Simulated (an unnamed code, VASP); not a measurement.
Cu2H3: VASP beside the unnamed code

```xyz
5
Lattice="2.7837 0.0000 0.0000 0.0000 2.7837 0.0000 0.0000 0.0000 4.9608" Properties=species:S:1:pos:R:3 pbc="T T T"
Cu    0.0000    0.0000    3.6072
Cu    1.3919    1.3919    1.8395
H     1.3919    0.0000    4.4728
H     0.0000    1.3919    4.4728
H     0.0000    0.0000    1.8295
```

Change from the starting cell: species swapped into the Cu3Te2 type (P4mm, No. 99).

Alike in both runs: task relaxation of cell and atoms; functional PBE; k mesh 14 × 14 × 8; occupations gaussian, width 0.1 eV; no spin polarisation.

```csv
,VASP,unnamed code
version,VASP 6.6.1,unnamed code
potentials or method,"VASP PAW PBE potentials, release 64 (Cu, H)","scalar-relativistic, plane waves, PAW"
plane-wave cutoff (eV),600,420
valence electrons in the cell,25,41
```

The unnamed code gave:

```
gap on the k mesh at the Fermi level, each at its own relaxed structure (eV)  : none
relaxed volume (Å³/atom)                                                      : 7.69
relaxed length of the cell vector where the two differ most in proportion (Å) : 2.784
```

Question: What did VASP give for the same quantities?

Answer: gap on the k mesh at the Fermi level, each at its own relaxed structure (eV): none; relaxed volume (Å³/atom): 7.71; relaxed length of the cell vector where the two differ most in proportion (Å): 2.787.

A gap of «none» marks a metal or a gap that the smearing closes. VASP's potentials hold 25 valence electrons a cell and the unnamed code's 41, so a difference there can come from the potentials and not from the codes.

Time and hardware:

- unnamed code: 31 s of wall time on 1 thread of an Arm Neoverse V2, started by `dft run input.yaml --threads 1 --pin off --max-ram 2560MiB --backend cpu --events-out ev --progress --plain --runs-dir out`.

Each run was timed once on a host shared with other jobs, which can slow it. The unnamed code's time covers its whole relaxation, of 2 steps. The unnamed code was a development build.
